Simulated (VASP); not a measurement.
MgPb2Se3:

```
CELL_PARAMETERS angstrom
4.39185 0.00000 0.00000
-2.19592 3.80345 0.00000
0.00000 0.00000 10.67321
ATOMIC_POSITIONS crystal
Mg 0.33333 0.66667 0.66411
Pb 0.00000 0.00000 0.99686
Pb 0.66667 0.33333 0.33764
Se 0.00000 0.00000 0.25037
Se 0.66667 0.33333 0.59209
Se 0.33333 0.66667 0.90893
```

| Quantity | Value |
| --- | --- |
| Program | VASP 6.6.1 |
| Task | relaxation of cell and atoms |
| Functional | PBEsol |
| Potentials or basis | VASP PAW PBE potentials, release 64 (Mg, Pb_d, Se) |
| Cutoff | 600 eV |
| k mesh | 6 × 6 × 2 |
| Occupations | fermi-dirac, width 0.03 eV |
| Spin | no spin polarisation |

At the start: pressure 8.9 GPa; volume 29.71 Å³/atom.

Q: Where does the relaxation end?

A: Over 32 steps the energy falls by 219.8 meV/atom and the volume is 33.20 Å³/atom (+11.7 %); space group P3m1 (No. 156, to 0.1 Å) before and after.

The path:
```tsv
step	energy change (eV)	largest force (eV/Å)	pressure (GPa)	volume (Å³)
1	0.0000	1.5410	8.91	178.29
2	-0.8110	0.4939	-2.19	224.39
3	-0.8921	0.7072	-0.29	211.74
4	-0.9402	0.6064	-0.23	210.69
5	-1.0501	0.5624	0.05	207.53
6	-1.0451	1.3285	0.99	201.07
7	-1.0922	0.6950	0.39	204.71
8	-1.1316	0.6349	0.20	204.95
9	-1.2223	0.3512	-0.34	205.53
10	-1.1905	0.5996	-1.30	206.02
11	-1.2490	0.4042	-0.74	205.80
12	-1.2772	0.2691	-0.14	202.08
13	-1.2816	0.2772	0.21	200.07
14	-1.2904	0.2559	0.06	200.51
15	-1.3002	0.2143	-0.24	201.36
16	-1.2909	0.3102	-0.82	202.96
17	-1.3017	0.1919	-0.39	201.76
18	-1.3082	0.1614	-0.19	200.49
19	-1.3124	0.1105	0.23	198.04
20	-1.3125	0.1168	0.17	198.38
21	-1.3153	0.0647	0.06	198.81
22	-1.3156	0.1554	-0.22	199.90
23	-1.3167	0.1077	-0.10	199.40
24	-1.3178	0.0572	0.02	198.91
25	-1.3180	0.0523	0.10	198.57
26	-1.3185	0.0410	0.02	199.05
27	-1.3186	0.0437	-0.01	199.21
28	-1.3188	0.0290	0.00	199.17
29	-1.3189	0.0183	0.01	199.15
30	-1.3189	0.0249	0.02	199.10
31	-1.3189	0.0102	0.01	199.13
32	-1.3189	0.0077	0.00	199.20
```

Final structure:
```xyz
6
Lattice="4.2617 0.0000 0.0000 -2.1308 3.6907 0.0000 0.0000 0.0000 12.6651" Properties=species:S:1:pos:R:3 pbc="T T T"
Mg    0.0000    2.4605    8.4653
Pb    0.0000    0.0000   12.5673
Pb    2.1308    1.2302    4.5316
Se    0.0000    0.0000    3.0573
Se    2.1308    1.2302    7.7484
Se    0.0000    2.4605   11.1242
```

Caveat: a cell axis changed by over 15 % at a fixed basis, so the end point is rough; the PAW data sets were made with another functional, which shifts forces and pressure a little.

The PBEsol cell relaxation behind this (6 atoms in its input) took 16 min on one MPI rank of Intel Xeon 8481C. Launch command: `mpirun -np 1 vasp_std > vasp.out`. The host was shared with other jobs.
